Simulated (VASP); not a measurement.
# SiO2 (SiO2 (P3_221)): relaxation of the atoms with PBE

The system is SiO2 (SiO2 (P3_221)).

```
Si O
1.0
    -2.51041    4.34816    5.50927
     5.02082    0.00000    5.50927
     2.51041    4.34816    0.00000
Si O
6 12
Direct
  0.40490 0.92843 0.07157
  0.90490 0.42843 0.57157
  0.00000 0.00000 0.52353
  0.50000 0.50000 0.02353
  0.09510 0.57157 0.90490
  0.59510 0.07157 0.40490
  0.06220 0.47665 0.68193
  0.56220 0.97665 0.18193
  0.06402 0.80816 0.77740
  0.56402 0.30816 0.27740
  0.18205 0.02347 0.23239
  0.68205 0.52347 0.73239
  0.31795 0.47653 0.93791
  0.81795 0.97653 0.43791
  0.43598 0.69184 0.14958
  0.93598 0.19184 0.64958
  0.43780 0.02335 0.72078
  0.93780 0.52335 0.22078
```

```json
{"Program": "VASP 6.6.1", "Task": "relaxation of the atoms", "Functional": "PBE", "Potentials or basis": "VASP PAW PBE potentials, release 64 (Si, O)", "Cutoff": "520 eV", "k mesh": "2 × 2 × 3", "Occupations": "gaussian, width 0.01 eV", "Spin": "no spin polarisation", "Dipole correction": "no", "Further INCAR settings": "ALGO = Normal; EDIFF = 1e-07; ISYM = 0; IBRION = 2; EDIFFG = -0.03; NSW = 100"}
```

| Property | Result |
| --- | --- |
| Pressure after relaxing | 0.0 GPa |
| Largest force after relaxing | 0.015 eV/Å |
| Band gap on the k mesh | 5.69 eV |

Forces on the atoms (eV/Å):
```
Si   0.006 -0.011  0.000
Si   0.006 -0.011  0.000
Si   0.006  0.011  0.000
Si   0.006  0.011  0.000
Si  -0.013  0.000  0.000
Si  -0.013  0.000  0.000
O    0.013 -0.004 -0.005
O    0.013 -0.004 -0.005
O   -0.010 -0.008 -0.005
O   -0.010 -0.008 -0.005
O   -0.003  0.013 -0.005
O   -0.003  0.013 -0.005
O    0.013  0.004  0.005
O    0.013  0.004  0.005
O   -0.002 -0.013  0.005
O   -0.002 -0.013  0.005
O   -0.010  0.009  0.005
O   -0.010  0.009  0.005
```

Final structure:
```
Si O
1.0
    -2.51041    4.34816    5.50927
     5.02082    0.00000    5.50927
     2.51041    4.34816    0.00000
Si O
6 12
Direct
  0.40490 0.92843 0.07157
  0.90490 0.42843 0.57157
  0.00000 0.00000 0.52353
  0.50000 0.50000 0.02353
  0.09510 0.57157 0.90490
  0.59510 0.07157 0.40490
  0.06220 0.47665 0.68193
  0.56220 0.97665 0.18193
  0.06402 0.80816 0.77740
  0.56402 0.30816 0.27740
  0.18205 0.02347 0.23239
  0.68205 0.52347 0.73239
  0.31795 0.47653 0.93791
  0.81795 0.97653 0.43791
  0.43598 0.69184 0.14958
  0.93598 0.19184 0.64958
  0.43780 0.02335 0.72078
  0.93780 0.52335 0.22078
```

Levels at points of the mesh, in eV from the valence-band top:
```tsv
k point	band 46	band 47	band 48	band 49	band 50	band 51
(0.00, 0.00, 0.00)	-0.32	-0.32	-0.19	5.69	8.40	8.96
(0.50, 0.00, 0.00)	-0.32	-0.07	-0.07	6.99	6.99	8.83
(0.00, 0.50, 0.00)	-0.38	-0.01	-0.01	6.96	6.96	8.95
(0.50, 0.50, 0.00)	-0.11	-0.11	0.00	7.59	7.59	7.85
```

Wall time 3.6 min on 1 thread of AMD EPYC 7R13, on a shared host, peak memory 0.35 GiB.

Caveat: the k points lie up to 0.46 Å⁻¹ apart; the relaxation stopped at its first step, so nothing moved. A hybrid or GW would open this gap; PBE tends to underestimate it.
